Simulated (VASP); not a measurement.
Here is a VASP 6.6.1 calculation.

The input INCAR:

```
  ALGO = Normal
  DIPOL = 0.5 0.5 0.500
  EDIFF = 1E-6
  ENCUT = 520
  GGA = PE
  GGA_COMPAT = F
  IDIPOL = 3
  ISIF = 2
  ISMEAR = 0
  LASPH = T
  LCHARG = F
  LDIPOL = T
  LREAL = F
  LWAVE = F
  NBANDS = 16
  NELM = 120
  NELMDL = -8
  PREC = Accurate
  SIGMA = 0.02
```

The input KPOINTS:

```
k-points
0
Gamma
  9 9 1
```

POSCAR

```
ZnO
1.0
    3.1140000000      0.0000000000      0.0000000000
   -1.5570000000      2.6968031074      0.0000000000
    0.0000000000      0.0000000000     28.0000000000
Zn O
1 1
Direct
    0.3333333333      0.6666666667      0.5076607143
    0.6666666667      0.3333333333      0.4923392857
```

Potentials or basis: VASP PAW PBE potentials, release 64 (Zn, O).

Run with:

```console
$ cat potpaw_PBE.64/Zn/POTCAR potpaw_PBE.64/O/POTCAR > POTCAR
$ mpirun -np 1 vasp_std > vasp.out
```

Q: What does it give for the largest force?

A: 0.808 eV/Å.

Q: What does it give for the band gap on the k mesh?

A: 1.23 eV.

Forces in eV/Å, atoms in the order of the input:
```
Zn   0.000  0.000 -0.808
O    0.000  0.000  0.808
```

Timing: the PBE single point behind this (2 atoms in its input) needed 2 min of wall time on one MPI rank of Intel Xeon (Emerald Rapids). The host was shared with other jobs, which can slow a run.
